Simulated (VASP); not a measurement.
Write the native input for VASP 6.6.1 that does the following.

| Quantity | Value |
| --- | --- |
| Task | single point |
| Functional | RPBE |
| Potentials or basis | VASP PAW PBE potentials, release 64 (Fe) |
| Cutoff | 600 eV |
| k mesh | 26 × 26 × 26 |
| Occupations | fermi-dirac, width 0.1 eV |
| Spin | no spin polarisation |
| Dipole correction | no |
| Further INCAR settings | ALGO = Normal; EDIFF = 1e-06; NBANDS = 10 |

The structure of Fe lies in POSCAR:

```
Fe
1.0
   -1.3330751214      1.3330751214      1.3330751214
    1.3330751214     -1.3330751214      1.3330751214
    1.3330751214      1.3330751214     -1.3330751214
Fe
1
Direct
    0.0000000000      0.0000000000      0.0000000000
```

These files were run (other wordings do the same):

INCAR

```
SYSTEM = Fe
  PREC = Accurate
  ENCUT = 600
  EDIFF = 1E-6
  ISMEAR = -1
  SIGMA = 0.1
  LREAL = .False.
  LASPH = .True.
  NELM = 120
  ALGO = Normal
  ISIF = 2
  LWAVE = .False.
  LCHARG = .False.
  GGA = RP
  NBANDS = 10
  GGA_COMPAT = .False.
```

KPOINTS

```
regular mesh
0
Gamma
  26 26 26
  0 0 0
```

Potentials or basis: VASP PAW PBE potentials, release 64 (Fe).

Command:

```sh
$ cat potpaw_PBE.64/Fe/POTCAR > POTCAR
$ mpirun -np 1 vasp_std > vasp.out
```

Results of the run:

```json
{
 "Pressure": "41.2 GPa",
 "Band gap on the k mesh": "zero (bands 4 and 5 overlap by 2.49 eV)"
}
```

Caveat: the cell stands under pressure; the PAW data sets were made with another functional, which shifts forces and pressure a little; the run has no spin polarisation.

Run time: 52 s on 1 thread of Intel Xeon 8481C, on a shared host, peak memory 0.17 GiB.
